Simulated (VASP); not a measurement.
Runs of VASP 6.6.1 on MgO. The structure is that of space group P-6m2 (No. 187), or close to it. The cells are those of the table. 

| cell | gap on the mesh (eV) |
| --- | --- |
| a = 3.257, b = 3.257, c = 28.000 Å, angles 90.0, 90.0, 120.0°, 2 atoms | 3.47 |
| a = 3.299, b = 3.299, c = 28.000 Å, angles 90.0, 90.0, 120.0°, 2 atoms | 3.37 |
| a = 3.384, b = 3.384, c = 28.000 Å, angles 90.0, 90.0, 120.0°, 2 atoms | 3.17 |
| a = 3.214, b = 3.214, c = 28.000 Å, angles 90.0, 90.0, 120.0°, 2 atoms | (a) |

Alike in all rows: task single point; level PBE+D3(BJ); potentials or basis VASP PAW PBE potentials, release 64 (Mg, O); no spin polarisation; k mesh 9 × 9 × 1; cutoff (eV) 520; smearing gaussian 0.02 eV.

Q: Estimate the missing entries.

A: (a) 3.57.

A k mesh can miss the band edges.

Time and hardware: 4 timed runs behind this (PBE+D3(BJ) single point; inputs of 2 atoms) took 27 s to 2.1 min of wall time each, on one MPI rank of Intel Xeon 8259CL or Intel Xeon 8481C. The hosts were shared with other jobs, which can slow a run.
